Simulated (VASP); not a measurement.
ZnSe4: single point with PBE

The system is ZnSe4.

```
CELL_PARAMETERS angstrom
3.45433 -2.59717 0.01710
3.45433 2.59717 0.01710
-2.44484 0.00000 7.96317
ATOMIC_POSITIONS crystal
Zn 0.98904 0.01096 0.00000
Se 0.66035 0.65501 0.59509
Se 0.34499 0.33965 0.40491
Se 0.57847 0.96085 0.16367
Se 0.03915 0.42153 0.83633
```

```json
{
 "Program": "VASP 6.6.1",
 "Task": "single point",
 "Functional": "PBE",
 "Potentials or basis": "VASP PAW PBE potentials, release 64 (Zn, Se)",
 "Cutoff": "500 eV",
 "k mesh": "8 × 8 × 4",
 "Occupations": "gaussian, width 0.02 eV",
 "Spin": "no spin polarisation",
 "Dipole correction": "no",
 "Further INCAR settings": "ALGO = Normal; EDIFF = 1e-06; NBANDS = 26"
}
```

- Pressure: -1.6 GPa
- Largest force: 0.023 eV/Å
- Band gap on the k mesh: 0.79 eV (least direct gap 1.04 eV)

Forces in eV/Å, atoms in the order of the input:
```
Zn   0.000  0.004  0.000
Se   0.020  0.005  0.010
Se  -0.020  0.005 -0.010
Se  -0.004 -0.007  0.006
Se   0.004 -0.007 -0.006
```

Levels at points of the mesh, in eV from the valence-band top:
```
           k point  band 14  band 15  band 16  band 17  band 18  band 19  band 20  band 21  band 22  band 23
(0.00, 0.00, 0.00)    -1.74    -1.49    -1.43    -1.05    -0.65     1.01     1.51     2.63     2.69     4.63
(0.50, 0.00, 0.00)    -2.14    -1.75    -1.25    -0.87    -0.13     1.00     2.37     2.63     3.23     4.89
(0.50, 0.50, 0.00)    -2.92    -2.20    -2.19    -1.25    -0.38     1.95     2.04     3.37     3.56     5.36
(0.00, 0.00, 0.50)    -1.95    -1.55    -1.07    -0.93    -0.29     0.79     1.50     1.55     3.76     4.11
(0.50, 0.00, 0.50)    -2.28    -1.75    -1.53    -0.52    -0.17     1.69     1.82     2.09     4.18     5.38
(0.50, 0.50, 0.50)    -1.88    -1.80    -1.49    -1.25    -1.05     1.25     1.68     2.39     4.47     5.94
```

Run time: 3.9 min on 1 thread of Oxide Virtual Turin-like Processor (shared host), peak memory 0.36 GiB.

A k mesh can miss the band edges.
